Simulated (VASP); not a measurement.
Set up this calculation in VASP 6.6.1, as the native input.

```yaml
Task: single point
Functional: LDA
Potentials_or_basis: VASP PAW LDA potentials, release 64 (Hf_pv, Te)
Cutoff: 500 eV
k_mesh: 4 × 4 × 2
Occupations: gaussian, width 0.1 eV
Spin: no spin polarisation
Dipole_correction: no
Further_INCAR_settings: ALGO = Normal; EDIFF = 1e-06; NBANDS = 38
```

The structure of HfTe3 lies in POSCAR:

```
HfTe3
1.0
    5.9467529013      0.0000000000      0.0000000000
    0.0000000000      3.9845076400      0.0000000000
   -1.4191061618      0.0000000000     10.3215976406
Hf Te
2 6
Direct
    0.2872549200      0.7500000000      0.1590253700
    0.7127450800      0.2500000000      0.8409746300
    0.4386488800      0.7500000000      0.6799736000
    0.5613511200      0.2500000000      0.3200264000
    0.7626237900      0.7500000000      0.0495296300
    0.2373762100      0.2500000000      0.9504703700
    0.9023559000      0.7500000000      0.6733292700
    0.0976441000      0.2500000000      0.3266707300
```

One way to write it, as run:

INCAR

```
PREC     = Accurate       # precision mode
ENCUT    = 500            # plane-wave cutoff, eV
EDIFF    = 1E-6           # SCF threshold, eV
ISMEAR   = 0              # smearing method
SIGMA    = 0.1            # smearing width, eV
LREAL    = F              # projectors in reciprocal space
LASPH    = T              # aspherical terms in the spheres
NELM     = 120            # most SCF steps
ALGO     = Normal         # electronic algorithm
ISIF     = 2              # what is computed and relaxed
LWAVE    = F              # write WAVECAR
LCHARG   = T              # write CHGCAR
LELF     = T              # ELF
LVHAR    = T            
NBANDS   = 38             # bands
GGA_COMPAT= F
```

KPOINTS

```
Automatic mesh
0
Gamma
  4 4 2
```

Potentials or basis: VASP PAW LDA potentials, release 64 (Hf_pv, Te).

The run is started by

```console
$ cat potpaw_LDA.64/Hf_pv/POTCAR potpaw_LDA.64/Te/POTCAR > POTCAR
$ mpirun -np 1 vasp_std > vasp.out
```

Results of the run:

```yaml
Pressure: -3.6 GPa
Largest_force: 0.553 eV/Å
Band_gap_on_the_k_mesh: zero (bands 28 and 29 overlap by 0.28 eV)
```

Caveat: the k points lie up to 0.39 Å⁻¹ apart; spin-orbit coupling is left out, which moves the levels of the heavy elements.

It took 3 min on 1 thread of Oxide Virtual Turin-like Processor, on a shared host, peak memory 0.3 GiB.
